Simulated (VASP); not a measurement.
Pd3I:

```xyz
4
Lattice="-2.1469 2.1469 3.8759 2.1469 -2.1469 3.8759 2.1469 2.1469 -3.8759" Properties=species:S:1:pos:R:3 pbc="T T T"
Pd    0.0000    2.1469    1.9380
Pd    2.1469    0.0000    1.9380
Pd    0.0000    0.0000    3.8759
I     0.0000    0.0000    0.0000
```

Base run:

| Quantity | Value |
| --- | --- |
| Program | VASP 6.6.1 |
| Functional | PBE |
| Potentials or basis | VASP PAW PBE potentials, release 64 (Pd, I) |
| Cutoff | 500 eV |
| k mesh | 7 × 7 × 7 |
| Occupations | fermi-dirac, width 0.025 eV |
| Spin | no spin polarisation |

Its results: band gap on the k mesh zero (an odd number of electrons rules out a gap without spin polarisation); pressure -0.4 GPa.

**Question.** The run is repeated on the same cell with these changes: occupations from fermi-dirac, width 0.025 eV to fermi-dirac, width 0.15 eV. What comes out?

**Answer.** Band gap on the k mesh zero (an odd number of electrons rules out a gap without spin polarisation); pressure 0.1 GPa.

Caveats: spin-orbit coupling is left out, which moves the levels of the heavy elements.

Of two timed runs behind this (PBE single point; inputs of 4 atoms), the shorter needed 50 s of wall time and the longer 63 s, on one MPI rank of Intel Xeon (Emerald Rapids). Launch command: `mpirun -np 1 vasp_std > vasp.out`. The hosts were shared with other jobs.
